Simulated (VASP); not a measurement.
Here is a VASP 6.6.1 calculation.

The input INCAR:

```
  PREC = Accurate
  ENCUT = 750
  EDIFF = 1E-7
  ISMEAR = 0
  SIGMA = 0.15
  LREAL = F
  LASPH = T
  NELM = 120
  ALGO = Normal
  ISIF = 3
  LWAVE = F
  LCHARG = F
  GGA = PE
  IBRION = 2
  NSW = 36
  EDIFFG = -0.08
  GGA_COMPAT = F
  NELMIN = 4
```

File KPOINTS:

```
Automatic mesh
0
Gamma
  3 3 3
```

Contents of POSCAR:

```
LiWS3
1.0
    4.7554016900      0.0000000000      0.0000000000
    0.0000000000      4.7554016900      0.0000000000
    0.0000000000      0.0000000000      4.7554016900
Li W S
1 1 3
Direct
    0.5000000000      0.5000000000      0.5000000000
    0.0000000000      0.0000000000      0.0000000000
    0.0000000000      0.5000000000      0.5000000000
    0.5000000000      0.0000000000      0.5000000000
    0.5000000000      0.5000000000      0.0000000000
```

Potentials or basis: VASP PAW PBE potentials, release 64 (Li_sv, W_sv, S).

Launch:

```console
$ cat potpaw_PBE.64/Li_sv/POTCAR potpaw_PBE.64/W_sv/POTCAR potpaw_PBE.64/S/POTCAR > POTCAR
$ mpirun -np 1 vasp_std > vasp.out
```

Task: Predict the relaxed cell.

Result: a = 4.252 Å, b = 4.252 Å, c = 4.252 Å, α = 90.00°, β = 90.00°, γ = 90.00°.

Task: What does it give for the relaxed volume?

Result: 15.37 Å³/atom.

Task: What does it give for the space group after relaxing (to 0.1 Å)?

Result: Pm-3m (No. 221).

Final structure:
```yaml
crystal:
  lattice:
    - [4.25151, 0.00000, 0.00000]
    - [0.00000, 4.25151, 0.00000]
    - [0.00000, 0.00000, 4.25151]
  atoms:
    - { symbol: Li, position: [0.50000, 0.50000, 0.50000] }
    - { symbol: W, position: [0.00000, 0.00000, 0.00000] }
    - { symbol: S, position: [0.00000, 0.50000, 0.50000] }
    - { symbol: S, position: [0.50000, 0.00000, 0.50000] }
    - { symbol: S, position: [0.50000, 0.50000, 0.00000] }
```

Caveat: the k points lie up to 0.49 Å⁻¹ apart in the final cell, too coarse for converged energies and pressures of a metal; the volume moved by over 15 % at a fixed basis, so the end points are rough; the highest band is partly filled, so the run has too few bands; an odd number of electrons without spin polarisation forces a metal; a magnetic or distorted state may lie lower.

Timing: the PBE cell relaxation behind this (5 atoms in its input) needed 2.5 min (wall time) on one MPI rank of Intel Xeon 8481C. The host was shared with other jobs.
